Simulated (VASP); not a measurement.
Here is a VASP 6.6.1 calculation.

Contents of INCAR:

```
PREC = Accurate ; ENCUT = 500
EDIFF = 1E-6 ; ISMEAR = 0
SIGMA = 0.1 ; LREAL = False
LASPH = True ; NELM = 120
ALGO = Normal ; ISIF = 2
LWAVE = False ; LCHARG = False
GGA = PS ; NBANDS = 16
GGA_COMPAT = False
```

KPOINTS

```
regular mesh
0
Gamma
  10 10 10
```

The input POSCAR:

```
InAs
1.0
    0.0243511316      3.0378036699      3.0134525383
    3.0378036699      0.0243511316      3.0134525383
    3.0621548015      3.0621548015      0.0000000000
In As
1 1
Direct
    0.0014209690      0.0014209690     -0.0014209690
    0.2485790310      0.2485790310      0.2514209690
```

Potentials or basis: VASP PAW PBE potentials, release 64 (In_d, As).

The run is started by

```sh
$ cat potpaw_PBE.64/In_d/POTCAR potpaw_PBE.64/As/POTCAR > POTCAR
$ mpirun -np 1 vasp_std > vasp.out
```

(1) What does it give for the pressure?

(2) Predict the band gap on the k mesh.

Answers

(1) 0.9 GPa.

(2) 0.02 eV.

Caveat: the cell differs from its parent crystal (strained cell); the smearing spreads over this small gap; semilocal functionals underestimate gaps, and a narrow one can read as zero; the PAW data sets were made with another functional, which shifts forces and pressure a little; spin-orbit coupling is left out, which moves the levels of the heavy elements.

The PBEsol single point behind this (2 atoms in its input) took 2.4 min (wall time) on one MPI rank of Intel Xeon 8259CL. The host was shared with other jobs, which can slow a run.
